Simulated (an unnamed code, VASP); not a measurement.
## Two plane-wave programs on ZnSi2N2

```xyz
5
Lattice="3.8125 0.0000 0.0000 -1.9062 3.3017 0.0000 0.0000 0.0000 6.2718" Properties=species:S:1:pos:R:3 pbc="T T T"
Zn    0.0000    0.0000    0.0000
Si    0.0000    2.2011    3.8885
Si    1.9062    1.1006    2.3833
N     0.0000    2.2011    1.6307
N     1.9062    1.1006    4.6411
```

Change from the starting cell: species swapped into the YbMn2Sb2 type (P-3m1, No. 164).

Alike in both runs: task relaxation of cell and atoms; functional PBE; k mesh 6 × 6 × 4; occupations gaussian, width 0.1 eV; no spin polarisation.

|  | VASP | unnamed code |
| --- | --- | --- |
| version | VASP 6.6.1 | unnamed code |
| potentials or method | VASP PAW PBE potentials, release 64 (Zn, Si, N) | scalar-relativistic, plane waves, PAW |
| plane-wave cutoff (eV) | 600 | 420 |
| valence electrons in the cell | 30 | 30 |

The unnamed code gave:

```
gap on the k mesh at the Fermi level, each at its own relaxed structure (eV)  : none
relaxed volume (Å³/atom)                                                      : 13.40
relaxed length of the cell vector where the two differ most in proportion (Å) : 9.396
```

Task: What did VASP give for the same quantities?

Result: gap on the k mesh at the Fermi level, each at its own relaxed structure (eV): none; relaxed volume (Å³/atom): 12.23; relaxed length of the cell vector where the two differ most in proportion (Å): 8.548.

A gap of «none» marks a metal or a gap that the smearing closes. One of these differences is far larger than is usual between the two programs; its cause wasn't traced.

Noted on VASP's run: the volume moved by over 15 %.

Wall times: PBE cell relaxation in the unnamed code, 1.7 min on one thread of Intel Xeon at 2.7 GHz. Each time covers all that its run computed. The hosts were shared, so the times are rough. The unnamed code was a development build.
